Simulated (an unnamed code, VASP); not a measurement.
Al5Ni3Pd2 in VASP and in the unnamed code

```xyz
10
Lattice="2.9589 -0.0001 0.0001 -0.0001 2.9566 -0.0001 -0.0033 -0.0033 14.9639" Properties=species:S:1:pos:R:3 pbc="T T T"
Al   -0.0023   -0.0025   10.7524
Al   -0.0030   -0.0028   13.5562
Al   -0.0003   -0.0003    1.4078
Al   -0.0011   -0.0009    4.2115
Al   -0.0016   -0.0019    7.4820
Ni    1.4767    1.4758   12.1567
Ni    1.4794    1.4784   -0.0001
Ni    1.4788    1.4778    2.8072
Pd    1.4780    1.4770    5.8456
Pd    1.4776    1.4760    9.1182
```

Change from the starting cell: cell x1, atoms moved at random (sigma 0.1 Å) and cell strained at random (1.5 %), then relaxed without symmetry.

Alike in both runs: functional PBE; k mesh 8 × 8 × 2; occupations gaussian, width 0.2 eV; no spin polarisation.

The unnamed code relaxed the structure, and its values are those at the end. VASP's run is a single point on that final structure, the one shown.

```csv
,VASP,unnamed code
version,VASP 6.6.1,unnamed code
potentials or method,"VASP PAW PBE potentials, release 64 (Al, Ni, Pd)","scalar-relativistic, plane waves, PAW"
plane-wave cutoff (eV),600,420
valence electrons in the cell,65,105
```

```tsv
	VASP	unnamed code	unnamed code less VASP
gap on the k mesh at the Fermi level (eV)	none	none	-
pressure (GPa)	0.2	0.1	-0.04
rms of the force components (eV/Å)	0.003	0.004	+0.0003
```

A gap of «none» marks a metal or a gap that the smearing closes. VASP's potentials hold 65 valence electrons a cell and the unnamed code's 105, so a difference there can come from the potentials and not from the codes.

Time and hardware:

- unnamed code: 102 s of wall time on 4 threads of an Intel Xeon Platinum 8375C (Ice Lake), started by `dft run input.yaml --threads 4 --pin off --max-ram 8192MiB --backend cpu --events-out ev --progress --plain --runs-dir out`.

Each time is that of a single run on a host shared with other jobs, which can slow it. The unnamed code's time covers its whole relaxation, of 5 steps. The unnamed code was a development build. These times show the scale of the cost.
